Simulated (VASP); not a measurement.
A run of VASP 6.6.1 is set up as follows.

File INCAR:

```
SYSTEM = N
PREC = Accurate
ENCUT = 520
EDIFF = 1E-6
ISMEAR = 0
SIGMA = 0.05
LREAL = .False.
LASPH = .True.
NELM = 150
ALGO = Normal
ISIF = 2
LWAVE = .False.
LCHARG = .True.
ISPIN = 2
MAGMOM = 3.18 3.18
LORBIT = 11
LELF = .True.
LVHAR = .True.
NBANDS = 16
```

Contents of KPOINTS:

```
Automatic mesh
0
Gamma
  12 12 6
  0 0 0
```

POSCAR

```
N
1.0
    3.5745666249      0.0000000000      0.0000000000
   -1.7872833124      3.0956655047      0.0000000000
    0.0000000000      0.0000000000      6.0667000000
N
2
Direct
    0.3333333333      0.6666666667      0.2500000000
    0.6666666667      0.3333333333      0.7500000000
```

Potentials or basis: VASP PAW LDA potentials, release 64 (N).

The run is started by

```sh
$ cat potpaw_LDA.64/N/POTCAR > POTCAR
$ mpirun -np 1 vasp_std > vasp.out
```

What does it give for the net moment?

6.00 μB per cell.

Predict the site moments.

N +1.93 μB.

What does it give for the pressure?

-0.4 GPa.

Caveat: the cell differs from its parent crystal (strain -0.015 along x and y, +0.030 along z); the nearest neighbours stand farther apart than a usual bond.

Time and hardware: the LDA single point behind this (2 atoms in its input) needed 2.5 min on one MPI rank of AMD EPYC 7R43 (Zen 3). The host was shared, so the time is rough.
